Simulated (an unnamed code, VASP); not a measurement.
# Two plane-wave programs on CdS

INCAR

```
SYSTEM = CdS
  PREC = Accurate
  ENCUT = 600
  EDIFF = 1E-6
  ISMEAR = 0
  SIGMA = 0.1
  LREAL = .FALSE.
  LASPH = .TRUE.
  NELM = 80
  ALGO = Normal
  ISIF = 3
  LWAVE = .FALSE.
  LCHARG = .FALSE.
  GGA = PE
  IBRION = 2
  NSW = 90
  EDIFFG = -0.04
```

Contents of KPOINTS:

```
regular mesh
0
G
  6 6 6
  0 0 0
```

POSCAR

```
CdS
1.0
   -1.8496469400      2.0764155000      3.4140901000
    1.8496469400     -2.0764155000      3.4140901000
    1.8496469400      2.0764155000     -3.4140901000
Cd S
1 1
Direct
    0.0000000000      0.0000000000      0.0000000000
    0.5000000000      0.0000000000      0.5000000000
```

Input for the unnamed code:

```yaml
crystal:
  lattice:
    - [-1.84964694, 2.0764155, 3.4140901]
    - [1.84964694, -2.0764155, 3.4140901]
    - [1.84964694, 2.0764155, -3.4140901]
  atoms:
    - { symbol: Cd, position: [0.0, 0.0, 0.0] }
    - { symbol: S, position: [0.5, 0.0, 0.5] }
basis:
  ecutwfc: 420
kpoints:
  mp_grid: { grid: [6, 6, 6] }
hamiltonian:
  xc: pbe
scf:
  occupations: { method: gaussian, width: 0.1 }
  lower_state_search: "off"
output:
  forces: true
  stress: true
  eigenvalues: true
relax:
  adjacent_minimum: "off"
  f_tol: 0.04
  max_steps: 70
  cell: { stress_tol: 0.4 }
```

Alike in both runs: task relaxation of cell and atoms; functional PBE; k mesh 6 × 6 × 6; occupations gaussian, width 0.1 eV; no spin polarisation.

|  | VASP | unnamed code |
| --- | --- | --- |
| version | VASP 6.6.1 | unnamed code |
| potentials or method | VASP PAW PBE potentials, release 64 (Cd, S), cutoff 600 eV | scalar-relativistic, plane waves, PAW |
| valence electrons in the cell | 18 | 26 |

The unnamed code gave:

| Property | Result |
| --- | --- |
| gap on the k mesh at the Fermi level, each at its own relaxed structure (eV) | 0.24 |
| relaxed volume (Å³/atom) | 20.73 |
| relaxed cell length with the largest relative difference (Å) | 3.883 |

Problem. Which values does VASP return?

Solution. gap on the k mesh at the Fermi level, each at its own relaxed structure (eV): 0.22; relaxed volume (Å³/atom): 20.85; relaxed cell length with the largest relative difference (Å): 3.889.

VASP's potentials hold 18 valence electrons a cell and the unnamed code's 26, so a difference there can come from the potentials and not from the codes.

Noted on VASP's run: the volume moved by over 15 %.

Time and hardware:

|  | unnamed code | VASP |
| --- | --- | --- |
| wall time | 26 s | not given |
| run on | 1 thread | 1 core |
| processor | Intel Xeon Platinum 8488C (Sapphire Rapids) | Intel Xeon Platinum 8124M (Skylake/Cascade Lake) |
| launch command | `dft run input.yaml --threads 1 --pin off --max-ram 2560MiB --backend cpu --events-out ev --progress --plain --runs-dir out` | `mpirun -np 1 vasp_std > vasp.out` |

Each run was timed once on a host shared with other jobs, which can slow it. The unnamed code's time covers its whole relaxation, of 17 steps. The unnamed code was a development build. These times show the scale of the cost.
